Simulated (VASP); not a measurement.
# Mo (Im-3m) in VASP: further runs

Mo is run at these levels: PBE; tasks: single point.

All numbers are computed with VASP 6.6.1; they aren't measurements. Logs are shortened: lines on timing, memory, paths and dates and some standing lists are left out, and cuts for length are marked.

## (1) The cell of the first run

It takes space group Im-3m (No. 229, cubic). The conventional cell has a = 3.159 Å, b = 3.159 Å, c = 3.159 Å, α = 90.00°, β = 90.00°, γ = 90.00°. Mo (site symmetry m-3m) has 14 Mo at 2.74 to 3.16 Å within 3.6 Å.

## (2) Single point, PBE, non-collinear spin, zero start, spin-orbit coupling (15.76 Å³/atom)

File INCAR:

```
SYSTEM = Mo
  PREC = Accurate
  ENCUT = 520
  EDIFF = 1E-7
  ISMEAR = 0
  SIGMA = 0.05
  LREAL = .False.
  LASPH = .True.
  NELM = 150
  ALGO = Normal
  ISIF = 2
  LWAVE = .False.
  LCHARG = .False.
  MAGMOM = 0 0 0
  LORBIT = 11
  LSORBIT = .True.
  GGA_COMPAT = .False.
  LORBMOM = .True.
  LMAXMIX = 4
  GGA = PE
  NBANDS = 25
```

File KPOINTS:

```
regular mesh
0
Gamma
  18 18 18
  0 0 0
```

File POSCAR:

```
Mo
1.0
   -1.5792976008      1.5792976008      1.5792976008
    1.5792976008     -1.5792976008      1.5792976008
    1.5792976008      1.5792976008     -1.5792976008
Mo
1
Direct
    0.0000000000      0.0000000000      0.0000000000
```

Potentials or basis: VASP PAW PBE potentials, release 64 (Mo_sv).

On the command line:

```sh
> cat potpaw_PBE.64/Mo_sv/POTCAR > POTCAR
> mpirun -np 1 vasp_ncl > vasp.out
```

OUTCAR:

```text
SYSTEM = Mo
   PREC = Accurate
   ENCUT = 520
   EDIFF = 1E-7
   ISMEAR = 0
   LREAL = .False.
   LASPH = .True.
   NELM = 150
   ISIF = 2
   LORBIT = 11
   LSORBIT = .True.
   GGA = PE

 ion  position               nearest neighbor table
   1  0.000  0.000  0.000-

  LATTYP: Found a body centered cubic cell.
 ALAT       =     3.1585952016

  Lattice vectors:

 A1 = (  -1.5792976008,   1.5792976008,   1.5792976008)
 A2 = (   1.5792976008,  -1.5792976008,   1.5792976008)
 A3 = (   1.5792976008,   1.5792976008,  -1.5792976008)

Analysis of symmetry for initial positions (statically):
=====================================================================
 Subroutine PRICEL returns:
 Original cell was already a primitive cell.

 Routine SETGRP: Setting up the symmetry group for a
 body centered cubic supercell.

 Subroutine GETGRP returns: Found 48 space group operations
 (whereof 48 operations were pure point group operations)
 out of a pool of 48 trial point group operations.

The static configuration has the point symmetry O_h .

Analysis of symmetry for dynamics (positions and initial velocities):
=====================================================================
 Subroutine PRICEL returns:
 Original cell was already a primitive cell.

 Routine SETGRP: Setting up the symmetry group for a
 body centered cubic supercell.

 Subroutine GETGRP returns: Found 48 space group operations
 (whereof 48 operations were pure point group operations)
 out of a pool of 48 trial point group operations.

The dynamic configuration has the point symmetry O_h .

Analysis of structural, dynamic, and magnetic symmetry:
=====================================================================
 Subroutine PRICEL returns:
 Original cell was already a primitive cell.

 Routine SETGRP: Setting up the symmetry group for a
 body centered cubic supercell.

 Subroutine GETGRP returns: Found 48 space group operations
 (whereof 48 operations were pure point group operations)
 out of a pool of 48 trial point group operations.

The overall configuration has the point symmetry O_h .

 Subroutine INISYM returns: Found 48 space group operations
 (whereof 48 operations are pure point group operations),
 and found     1 'primitive' translations

----------------------------------------------------------------------------------------

                                     Primitive cell

  volume of cell :      15.7562

  direct lattice vectors                    reciprocal lattice vectors
    -1.579297601  1.579297601  1.579297601     0.000000000  0.316596441  0.316596441
     1.579297601 -1.579297601  1.579297601     0.316596441  0.000000000  0.316596441
     1.579297601  1.579297601 -1.579297601     0.316596441  0.316596441  0.000000000

  length of vectors
     2.735423685  2.735423685  2.735423685     0.447734981  0.447734981  0.447734981

  position of ions in fractional coordinates (direct lattice)
     0.000000000  0.000000000  0.000000000

  ion indices of the primitive-cell ions
   primitive index   ion index
                 1           1

----------------------------------------------------------------------------------------

 KPOINTS: regular mesh

Automatic generation of k-mesh.
 Grid dimensions read from file:
 generate k-points for:   18   18   18

 Generating k-lattice:

  Cartesian coordinates                     Fractional coordinates (reciprocal lattice)
     0.000000000  0.017588691  0.017588691     0.055555556  0.000000000  0.000000000
     0.017588691  0.000000000  0.017588691     0.000000000  0.055555556  0.000000000
     0.017588691  0.017588691  0.000000000     0.000000000  0.000000000  0.055555556

  Length of vectors
     0.024874166  0.024874166  0.024874166

  Shift w.r.t. Gamma in fractional coordinates (k-lattice)
     0.000000000  0.000000000  0.000000000

 Subroutine IBZKPT returns following result:
 ===========================================

 Found    195 irreducible k-points:

 Following reciprocal coordinates:
            Coordinates               Weight
  0.000000  0.000000  0.000000      1.000000
  0.055556  0.000000  0.000000     12.000000
  0.111111  0.000000  0.000000     12.000000
  0.166667  0.000000  0.000000     12.000000
  0.222222  0.000000  0.000000     12.000000
  0.277778  0.000000  0.000000     12.000000
[... 16 lines left out ...]
  0.333333  0.111111  0.000000     48.000000
  0.388889  0.111111 -0.000000     48.000000
 [... further k-points ...]
   k-points           NKPTS =    195   k-points in BZ     NKDIM =    195   number of bands    NBANDS=     25
   number of dos      NEDOS =    301   number of ions     NIONS =      1
   total plane-waves  NPLWV =   8000
   dimension x,y,z NGX =    20 NGY =   20 NGZ =   20
   dimension x,y,z NGXF=    40 NGYF=   40 NGZF=   40
   ions per type =               1
   NGX,Y,Z   is equivalent  to a cutoff of  12.16, 12.16, 12.16 a.u.
   NGXF,Y,Z  is equivalent  to a cutoff of  24.31, 24.31, 24.31 a.u.
 SYSTEM =  Mo
   PREC   = accura    normal or accurate (medium, high low for compatibility)
   ISTART =      0    job   : 0-new  1-cont  2-samecut
   ICHARG =      2    charge: 1-file 2-atom 10-const
   ISPIN  =      1    spin polarized calculation?
   LNONCOLLINEAR =      T non collinear calculations
   LSORBIT =      T    spin-orbit coupling
   LASPH  =      T    aspherical Exc in radial PAW
   ENCUT  =  520.0 eV  38.22 Ry    6.18 a.u.   5.09  5.09  5.09*2*pi/ulx,y,z
   NELM   =    150;   NELMIN=  2; NELMDL= -5     # of ELM steps
   EDIFF  = 0.1E-06   stopping-criterion for ELM
   LREAL  =      F    real-space projection
   EDIFFG = 0.1E-05   stopping-criterion for IOM
   NSW    =      0    number of steps for IOM
   IBRION =     -1    ionic relax: 0-MD 1-quasi-New 2-CG
   NFREE  =      0    steps in history (QN), initial steepest desc. (CG)
   ISIF   =      2    stress and relaxation
   ISYM   =      2    0-nonsym 1-usesym 2-fastsym
   POTIM  = 0.5000    time-step for ionic-motion
   TEBEG  =    0.0;   TEEND  =   0.0 temperature during run
   PSTRESS=    0.0 pullay stress
   NELECT =      14.0000    total number of electrons
   NUPDOWN=      -1.0000    fix difference up-down
   EMIN   =  10.00;   EMAX   =-10.00  energy-range for DOS
   EFERMI =   0.00;   METHOD = LEGACY
   ISMEAR =     0;   SIGMA  =   0.05  broadening in eV -4-tet -1-fermi 0-gaus
   EFERMI_NEDOS =   21; number of points for ismear=-14 and -15
   IALGO  =     38    algorithm
   IMIX   =      4    mixing-type and parameters
     AMIX     =   0.40;   BMIX     =  1.00
     AMIX_MAG =   1.60;   BMIX_MAG =  1.00
  volume/ion in A,a.u.               =      15.76       106.33
  Fermi-wavevector in a.u.,A,eV,Ry     =   1.573863  2.974169 33.702231  2.477044
  Thomas-Fermi vector in A             =   2.675083
   LORBIT       =     11    0 simple, 1 ext, 2 COOP (PROOUT), +10 PAW based schemes
   GGA     = PE    functional components
   LHFCALC =     F    Hartree Fock is set to
   AEXX    =    0.0000 exact exchange contribution
   IVDW    =     0    specifies the selected vdW correction
   LEPSILON=     F    determine dielectric tensor
   LRPA    =     F    only Hartree local field effects (RPA)
 Gauss-broadening in eV      SIGMA  =   0.05
  energy-cutoff  :      520.00
  volume of cell :       15.76
 maximum number of plane-waves:       876
   NGX = 11   NGY = 11   NGZ = 11

 number of electron      14.0000000 magnetization       0.0000000      0.0000000      0.0000000

 number of electron      14.0000003 magnetization      -0.0000000     -0.0000000     -0.0000000

 number of electron      14.0000003 magnetization       0.0000000     -0.0000000      0.0000000

 number of electron      14.0000003 magnetization      -0.0000000      0.0000000     -0.0000000

 Free energy of the ion-electron system (eV)
  ---------------------------------------------------
  ext. energy  EPLUGINS =         0.00000000
  ---------------------------------------------------
  free energy    TOTEN  =       -11.03700926 eV

  energy without entropy =      -11.03629248  energy(sigma->0) =      -11.03665087

 E-fermi :  12.4709     XC(G=0): -13.3454

 val. band max:       12.4665630927   @ k =   0.3889   0.1111  -0.0000
 cond. band min:      12.4800877656   @ k =  -0.3889   0.4444   0.2778
 fundamental gap:      0.0135246729
 Fermi energy:        12.4708616441

 k-point     1 :       0.0000    0.0000    0.0000
  band No.  band energies     occupation
      1     -48.8114      1.00000
      2     -48.8114      1.00000
      3     -23.7944      1.00000
      4     -23.7944      1.00000
      5     -21.2671      1.00000
      6     -21.2671      1.00000
[... 17 lines left out ...]
     24      27.2861      0.00000
     25      27.2861      0.00000

 k-point     2 :       0.0556    0.0000    0.0000
  band No.  band energies     occupation
      1     -48.8038      1.00000
      2     -48.8038      1.00000
      3     -23.8113      1.00000
      4     -23.8113      1.00000
      5     -21.3016      1.00000
      6     -21.3016      1.00000
[... 17 lines left out ...]
     24      27.5149      0.00000
     25      27.5537      0.00000

 k-point     3 :       0.1111    0.0000    0.0000
  band No.  band energies     occupation
      1     -48.7820      1.00000
      2     -48.7820      1.00000
      3     -23.8612      1.00000
      4     -23.8612      1.00000
      5     -21.3990      1.00000
      6     -21.3990      1.00000
[... 552 lines left out ...]
 k-point    23 :       0.3333    0.1111    0.0000
  band No.  band energies     occupation
      1     -48.5764      1.00000
      2     -48.5764      1.00000
      3     -24.3747      1.00000
      4     -24.3747      1.00000
      5     -22.1449      1.00000
      6     -22.1449      1.00000
[... 17 lines left out ...]
     24      25.8808      0.00000
     25      30.2807      0.00000

 k-point    24 :       0.3889    0.1111   -0.0000
  band No.  band energies     occupation
      1     -48.5550      1.00000
      2     -48.5550      1.00000
      3     -24.4317      1.00000
      4     -24.4317      1.00000
      5     -22.2124      1.00000
      6     -22.2124      1.00000
[... 17 lines left out ...]
     24      25.2196      0.00000
     25      29.3735      0.00000

 [... further k-points ...]

------------------------ aborting loop because EDIFF is reached ----------------------------------------

  FORCE on cell =-STRESS in cart. coord.  units (eV):
  Direction    XX          YY          ZZ          XY          YZ          ZX
  --------------------------------------------------------------------------------------
  -------------------------------------------------------------------------------------
  Total        0.0976050      0.0976050      0.0976050     -0.0000000      0.0000000      0.0000000
  in kB        9.9250043      9.9250043      9.9250043     -0.0000000      0.0000000      0.0000000
  external PRESSURE =       9.9250043 kB  Pullay stress =       0.0000000 kB

 VOLUME and BASIS-vectors are now :
 -----------------------------------------------------------------------------
  energy-cutoff  :      520.00
  volume of cell :       15.76
      direct lattice vectors                 reciprocal lattice vectors
    -1.579297601  1.579297601  1.579297601     0.000000000  0.316596441  0.316596441
     1.579297601 -1.579297601  1.579297601     0.316596441  0.000000000  0.316596441
     1.579297601  1.579297601 -1.579297601     0.316596441  0.316596441  0.000000000

 POSITION                                       TOTAL-FORCE (eV/Angst)
 -----------------------------------------------------------------------------------
      0.00000      0.00000      0.00000         0.000000      0.000000      0.000000
 -----------------------------------------------------------------------------------
    total drift:                               -0.000000      0.000000      0.000000

  FREE ENERGIE OF THE ION-ELECTRON SYSTEM (eV)
  ---------------------------------------------------
  free  energy   TOTEN  =       -11.0370092588 eV

  energy  without entropy=      -11.0362924769  energy(sigma->0) =      -11.03665087

 orbital moment (x)

 # of ion     p       d       tot
 ----------------------------------------
  1         0.000  -0.000  -0.000
 ----------------------------------------
            0.000  -0.000  -0.000

 orbital moment (y)

 # of ion     p       d       tot
 ----------------------------------------
  1         0.000   0.000   0.000
 ----------------------------------------
            0.000   0.000   0.000

 orbital moment (z)

 # of ion     p       d       tot
 ----------------------------------------
  1         0.000   0.000   0.000
 ----------------------------------------
            0.000   0.000   0.000

 Spin-Orbit-Coupling matrix elements

 Ion:    1  E_soc:     -0.2060759
 l=   1
     0.0000000    -0.0301304    -0.0301304
    -0.0301304     0.0000000    -0.0301304
    -0.0301304    -0.0301304     0.0000000
 l=   2
     0.0000000    -0.0011092     0.0000000    -0.0011092    -0.0031064
    -0.0011092     0.0000000    -0.0023298    -0.0011092    -0.0007766
     0.0000000    -0.0023298     0.0000000    -0.0023298     0.0000000
    -0.0011092    -0.0011092    -0.0023298     0.0000000    -0.0007766
    -0.0031064    -0.0007766     0.0000000    -0.0007766     0.0000000
 l=   3
     0.0000000     0.0000000     0.0000000     0.0000000     0.0000000     0.0000000     0.0000000
     0.0000000     0.0000000     0.0000000     0.0000000     0.0000000     0.0000000     0.0000000
     0.0000000     0.0000000     0.0000000     0.0000000     0.0000000     0.0000000     0.0000000
     0.0000000     0.0000000     0.0000000     0.0000000     0.0000000     0.0000000     0.0000000
     0.0000000     0.0000000     0.0000000     0.0000000     0.0000000     0.0000000     0.0000000
     0.0000000     0.0000000     0.0000000     0.0000000     0.0000000     0.0000000     0.0000000
     0.0000000     0.0000000     0.0000000     0.0000000     0.0000000     0.0000000     0.0000000

 total charge

# of ion       s       p       d       tot
------------------------------------------
    1        2.379   6.204   3.902  12.485

 magnetization (x)

# of ion       s       p       d       tot
------------------------------------------
    1        0.000  -0.000   0.000   0.000

 magnetization (y)

# of ion       s       p       d       tot
------------------------------------------
    1        0.000   0.000  -0.000  -0.000

 magnetization (z)

# of ion       s       p       d       tot
------------------------------------------
    1        0.000   0.000   0.000   0.000
```

It took 51 s on 1 thread of Intel Xeon 6975P-C (Granite Rapids), shared host; peak memory 0.23 GiB.

Results:

| Item | Value |
| --- | --- |
| Free energy | -11.0370 eV |
| Pressure | 1.0 GPa |
| Net moment | 0.00 μB per cell |
| Valence electrons inside the program's atomic spheres | Mo 12.48 |

Moments on the atoms (μB; x, y, z):
```
Mo  0.00 0.00 0.00
```

[end of part 1 of 2]
